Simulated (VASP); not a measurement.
# Sn4CO5 in VASP: single point with PBE+D3(BJ)

Aim: the single point of Sn4CO5 with PBE+D3(BJ).

Program: VASP 6.6.1. These are calculated values, not measurements. Logs are shortened: lines on timing, memory, paths and dates and some standing lists are left out, and cuts for length are marked.

**1. The cell of the first run**

The cell holds a slab with vacuum, 10 atoms: a = 3.836 Å, b = 6.114 Å, c = 23.572 Å, α = 90.00°, β = 90.00°, γ = 90.00°.

**2. Single point, PBE+D3(BJ)**

File INCAR:

```
SYSTEM = Sn4CO5
  PREC = Accurate
  ENCUT = 1000
  EDIFF = 1E-6
  ISMEAR = 0
  SIGMA = 0.1
  LREAL = .False.
  LASPH = .True.
  NELM = 120
  ALGO = Normal
  ISIF = 2
  LWAVE = .False.
  LCHARG = .False.
  LDIPOL = .True.
  IDIPOL = 3
  DIPOL = 0.5 0.5 0.314
  GGA = PE
  IVDW = 12
  NBANDS = 56
  GGA_COMPAT = .False.
  NELMDL = -8
```

File KPOINTS:

```
Automatic mesh
0
Gamma
  7 5 1
  0 0 0
```

File POSCAR:

```
Sn4CO5
1.0
    3.8363720907      0.0000000000      0.0000000000
    0.0000000000      6.1139356269      0.0000000000
    0.0000000000      0.0000000000     23.5716647277
O Sn C
5 4 1
Direct
    0.0000000000      0.3937311019      0.1696952696
    0.5000000000      0.5905966528      0.2330578881
    0.0000000000      0.7891442682      0.2961091540
    0.5000000000      0.9914786557      0.3572791665
    1.0000000000      1.4914786557      0.4887930004
    0.5000000000      0.2462583270      0.2005207373
    0.0000000000      0.7380694276      0.2022324204
    0.5000000000      0.6484830792      0.3298598435
    0.0000000000      0.1189669824      0.3265941608
    1.0000000000      1.4914786557      0.5375803904
```

Potentials or basis: VASP PAW PBE potentials, release 64 (O_h, Sn_d, C_h).

On the command line:

```
$ cat potpaw_PBE.64/O_h/POTCAR potpaw_PBE.64/Sn_d/POTCAR potpaw_PBE.64/C_h/POTCAR > POTCAR
$ mpirun -np 1 vasp_std > vasp.out
```

OUTCAR:

```text
SYSTEM = Sn4CO5
   PREC = Accurate
   ENCUT = 1000
   EDIFF = 1E-6
   ISMEAR = 0
   LREAL = .False.
   LASPH = .True.
   NELM = 120
   ISIF = 2
   GGA = PE
   IVDW = 12
   NELMDL = -8
 IVDW          = 12

 ion  position               nearest neighbor table
   1  0.000  0.394  0.170-   7 2.24   6 2.24   6 2.24
   2  0.500  0.591  0.233-   7 2.24   7 2.24   6 2.24   8 2.31
   3  0.000  0.789  0.296-   9 2.14   7 2.23   8 2.25   8 2.25
   4  0.500  0.991  0.357-   9 2.19   9 2.19   8 2.19
   5  0.000  0.491  0.489-  10 1.15
   6  0.500  0.246  0.201-   1 2.24   1 2.24   2 2.24   7 3.57   7 3.57   9 3.62   9 3.62   7 3.65
                             7 3.65
   7  0.000  0.738  0.202-   3 2.23   1 2.24   2 2.24   2 2.24   6 3.57   6 3.57   8 3.61   8 3.61
                             6 3.65   6 3.65   9 3.74
   8  0.500  0.648  0.330-   4 2.19   3 2.25   3 2.25   2 2.31   9 3.46   9 3.46   7 3.61   7 3.61

   9  0.000  0.119  0.327-   3 2.14   4 2.19   4 2.19   8 3.46   8 3.46   6 3.62   6 3.62   7 3.74

  10  0.000  0.491  0.538-   5 1.15

  LATTYP: Found a simple orthorhombic cell.
 ALAT       =     3.8363720907
 B/A-ratio  =     1.5936763907
 C/A-ratio  =     6.1442592560

  Lattice vectors:

 A1 = (   3.8363720907,   0.0000000000,   0.0000000000)
 A2 = (   0.0000000000,   6.1139356269,   0.0000000000)
 A3 = (   0.0000000000,   0.0000000000,  23.5716647277)

Analysis of symmetry for initial positions (statically):
=====================================================================
 Subroutine PRICEL returns:
 Original cell was already a primitive cell.

 Routine SETGRP: Setting up the symmetry group for a
 simple orthorhombic supercell.

 Subroutine GETGRP returns: Found  2 space group operations
 (whereof  2 operations were pure point group operations)
 out of a pool of  8 trial point group operations.

The static configuration has the point symmetry C_1h.

Analysis of symmetry for dynamics (positions and initial velocities):
=====================================================================
 Subroutine PRICEL returns:
 Original cell was already a primitive cell.

 Routine SETGRP: Setting up the symmetry group for a
 simple orthorhombic supercell.

 Subroutine GETGRP returns: Found  2 space group operations
 (whereof  2 operations were pure point group operations)
 out of a pool of  8 trial point group operations.

The dynamic configuration has the point symmetry C_1h.

 Subroutine INISYM returns: Found  2 space group operations
 (whereof  2 operations are pure point group operations),
 and found     1 'primitive' translations

----------------------------------------------------------------------------------------

                                     Primitive cell

  volume of cell :     552.8812

  direct lattice vectors                    reciprocal lattice vectors
     3.836372091  0.000000000  0.000000000     0.260662933  0.000000000  0.000000000
     0.000000000  6.113935627  0.000000000     0.000000000  0.163560767  0.000000000
     0.000000000  0.000000000 23.571664728     0.000000000  0.000000000  0.042423817

  length of vectors
     3.836372091  6.113935627 23.571664728     0.260662933  0.163560767  0.042423817

  position of ions in fractional coordinates (direct lattice)
     0.000000000  0.393731102  0.169695270
     0.500000000  0.590596653  0.233057888
     0.000000000  0.789144268  0.296109154
     0.500000000  0.991478656  0.357279166
     0.000000000  0.491478656  0.488793000
     0.500000000  0.246258327  0.200520737
     0.000000000  0.738069428  0.202232420
     0.500000000  0.648483079  0.329859844
     0.000000000  0.118966982  0.326594161
     0.000000000  0.491478656  0.537580390

  ion indices of the primitive-cell ions
   primitive index   ion index
                 1           1
                 2           2
                 3           3
                 4           4
                 5           5
                 6           6
                 7           7
                 8           8
                 9           9
                10          10

----------------------------------------------------------------------------------------

 KPOINTS: Automatic mesh

Automatic generation of k-mesh.
 Grid dimensions read from file:
 generate k-points for:    7    5    1

 Generating k-lattice:

  Cartesian coordinates                     Fractional coordinates (reciprocal lattice)
     0.037237562  0.000000000  0.000000000     0.142857143  0.000000000  0.000000000
     0.000000000  0.032712153  0.000000000     0.000000000  0.200000000  0.000000000
     0.000000000  0.000000000  0.042423817     0.000000000  0.000000000  1.000000000

  Length of vectors
     0.037237562  0.032712153  0.042423817

  Shift w.r.t. Gamma in fractional coordinates (k-lattice)
     0.000000000  0.000000000  0.000000000

 Subroutine IBZKPT returns following result:
 ===========================================

 Found     12 irreducible k-points:

 Following reciprocal coordinates:
            Coordinates               Weight
  0.000000  0.000000  0.000000      1.000000
  0.142857  0.000000  0.000000      2.000000
  0.285714  0.000000  0.000000      2.000000
  0.428571  0.000000  0.000000      2.000000
  0.000000  0.200000  0.000000      2.000000
  0.142857  0.200000  0.000000      4.000000
  0.285714  0.200000  0.000000      4.000000
  0.428571  0.200000  0.000000      4.000000
  0.000000  0.400000  0.000000      2.000000
  0.142857  0.400000  0.000000      4.000000
  0.285714  0.400000  0.000000      4.000000
  0.428571  0.400000  0.000000      4.000000
   k-points           NKPTS =     12   k-points in BZ     NKDIM =     12   number of bands    NBANDS=     56
   number of dos      NEDOS =    301   number of ions     NIONS =     10
   total plane-waves  NPLWV = 640000
   dimension x,y,z NGX =    40 NGY =   64 NGZ =  250
   dimension x,y,z NGXF=    80 NGYF=  128 NGZF=  500
   ions per type =               5   4   1
   NGX,Y,Z   is equivalent  to a cutoff of  17.33, 17.40, 17.63 a.u.
   NGXF,Y,Z  is equivalent  to a cutoff of  34.67, 34.80, 35.26 a.u.
 SYSTEM =  Sn4CO5
   PREC   = accura    normal or accurate (medium, high low for compatibility)
   ISTART =      0    job   : 0-new  1-cont  2-samecut
   ICHARG =      2    charge: 1-file 2-atom 10-const
   ISPIN  =      1    spin polarized calculation?
   LNONCOLLINEAR =      F non collinear calculations
   LSORBIT =      F    spin-orbit coupling
   LASPH  =      T    aspherical Exc in radial PAW
   ENCUT  = 1000.0 eV  73.50 Ry    8.57 a.u.   9.89 15.76 60.78*2*pi/ulx,y,z
   NELM   =    120;   NELMIN=  2; NELMDL= -8     # of ELM steps
   EDIFF  = 0.1E-05   stopping-criterion for ELM
   LREAL  =      F    real-space projection
   EDIFFG = 0.1E-04   stopping-criterion for IOM
   NSW    =      0    number of steps for IOM
   IBRION =     -1    ionic relax: 0-MD 1-quasi-New 2-CG
   NFREE  =      0    steps in history (QN), initial steepest desc. (CG)
   ISIF   =      2    stress and relaxation
   ISYM   =      2    0-nonsym 1-usesym 2-fastsym
   POTIM  = 0.5000    time-step for ionic-motion
   TEBEG  =    0.0;   TEEND  =   0.0 temperature during run
   PSTRESS=    0.0 pullay stress
   NELECT =      90.0000    total number of electrons
   NUPDOWN=      -1.0000    fix difference up-down
   EMIN   =  10.00;   EMAX   =-10.00  energy-range for DOS
   EFERMI =   0.00;   METHOD = LEGACY
   ISMEAR =     0;   SIGMA  =   0.10  broadening in eV -4-tet -1-fermi 0-gaus
   EFERMI_NEDOS =   21; number of points for ismear=-14 and -15
   IALGO  =     38    algorithm
   IMIX   =      4    mixing-type and parameters
     AMIX     =   0.40;   BMIX     =  1.00
     AMIX_MAG =   1.60;   BMIX_MAG =  1.00
  volume/ion in A,a.u.               =      55.29       373.10
  Fermi-wavevector in a.u.,A,eV,Ry     =   0.893878  1.689185 10.871305  0.799018
  Thomas-Fermi vector in A             =   2.016012
   LORBIT       =      0    0 simple, 1 ext, 2 COOP (PROOUT), +10 PAW based schemes
   GGA     = PE    functional components
   LHFCALC =     F    Hartree Fock is set to
   AEXX    =    0.0000 exact exchange contribution
   IVDW    =    12    specifies the selected vdW correction
   LEPSILON=     F    determine dielectric tensor
   LRPA    =     F    only Hartree local field effects (RPA)
 non-spin polarized calculation
 Gauss-broadening in eV      SIGMA  =   0.10
  energy-cutoff  :     1000.00
  volume of cell :      552.88
 maximum number of plane-waves:     39773
 NGX is ok and might be reduce to    40

 number of electron      89.9999997 magnetization

 dipolmoment           0.000000      0.000000     -0.008330 electrons x Angstroem

 Free energy of the ion-electron system (eV)
  ---------------------------------------------------
  ext. energy  EPLUGINS =         0.00000000
  ---------------------------------------------------
  free energy    TOTEN  =       -59.25979522 eV

  energy without entropy =      -59.25979522  energy(sigma->0) =      -59.25979522

 E-fermi :  -0.8751     XC(G=0):  -3.8432

 val. band max:       -1.3237721958   @ k =   0.0000   0.0000   0.0000
 cond. band min:      -0.4299980354   @ k =   0.0000   0.2000   0.0000
 fundamental gap:      0.8937741603
 Fermi energy:        -0.8751079737

 k-point     1 :       0.0000    0.0000    0.0000
  band No.  band energies     occupation
      1     -26.1181      2.00000
      2     -23.0072      2.00000
      3     -22.8820      2.00000
      4     -22.8490      2.00000
      5     -22.8038      2.00000
      6     -22.7443      2.00000
[... 697 lines left out ...]
     55       3.7966      0.00000
     56       4.3561      0.00000

------------------------ aborting loop because EDIFF is reached ----------------------------------------

 vacuum level on the upper side and lower side of the slab       (xc-potential included)        -0.181        -0.122

 Edisp (eV)   -1.28824

 E8    (eV) :    -0.5686

  FORCE on cell =-STRESS in cart. coord.  units (eV):
  Direction    XX          YY          ZZ          XY          YZ          ZX
  --------------------------------------------------------------------------------------
  -------------------------------------------------------------------------------------
  Total      -4.50298    -1.47298    -1.73951     0.00000     0.00429     0.00000
  in kB     -13.04905    -4.26850    -5.04088     0.00000     0.01243     0.00000
  external pressure =       -7.45 kB  Pullay stress =        0.00 kB

 VOLUME and BASIS-vectors are now :
 -----------------------------------------------------------------------------
  energy-cutoff  :     1000.00
  volume of cell :      552.88
      direct lattice vectors                 reciprocal lattice vectors
     3.836372091  0.000000000  0.000000000     0.260662933  0.000000000  0.000000000
     0.000000000  6.113935627  0.000000000     0.000000000  0.163560767  0.000000000
     0.000000000  0.000000000 23.571664728     0.000000000  0.000000000  0.042423817

 POSITION                                       TOTAL-FORCE (eV/Angst)
 -----------------------------------------------------------------------------------
      0.00000      2.40725      4.00000         0.000000     -0.332518      0.305093
      1.91819      3.61087      5.49356         0.000000     -0.247012      0.367072
      0.00000      4.82478      6.97979         0.000000      0.001152     -0.001653
      1.91819      6.06184      8.42166         0.000000      0.001555      0.051828
      0.00000      3.00487     11.52166         0.000000     -0.002225      1.501126
      1.91819      1.50561      4.72661         0.000000      1.272832     -0.105222
      0.00000      4.51251      4.76695         0.000000     -0.689676     -0.625102
      1.91819      3.96478      7.77535         0.000000     -0.087611      0.062524
      0.00000      0.72736      7.69837         0.000000      0.082586     -0.010414
      0.00000      3.00487     12.67166         0.000000      0.000916     -1.545251
 -----------------------------------------------------------------------------------
    total drift:                               -0.000000      0.000397     -0.001084

  FREE ENERGIE OF THE ION-ELECTRON SYSTEM (eV)
  ---------------------------------------------------
  free  energy   TOTEN  =       -60.5480387759 eV

  energy  without entropy=      -60.5480387759  energy(sigma->0) =      -60.54803878

 vacuum level on the upper side and lower side of the slab         3.176         3.239
```

Wall time 29 min (1 thread of AMD EPYC 9R45 (Zen 5), shared host); peak memory 1.6 GiB.

What came out:

* Free energy: -60.5480 eV
* Largest force: 1.545 eV/Å
* Band gap on the k mesh: 0.89 eV (least direct gap 0.94 eV)
* Dispersion energy per atom: -0.129 eV

Forces in eV/Å, atoms in the order of the input:
```
O    0.000 -0.333  0.305
O    0.000 -0.247  0.367
O    0.000  0.001 -0.002
O    0.000  0.002  0.052
O    0.000 -0.002  1.501
Sn   0.000  1.273 -0.105
Sn   0.000 -0.690 -0.625
Sn   0.000 -0.088  0.063
Sn   0.000  0.083 -0.010
C    0.000  0.001 -1.545
```

Caveat: spin-orbit coupling is left out, which moves the levels of the heavy elements.
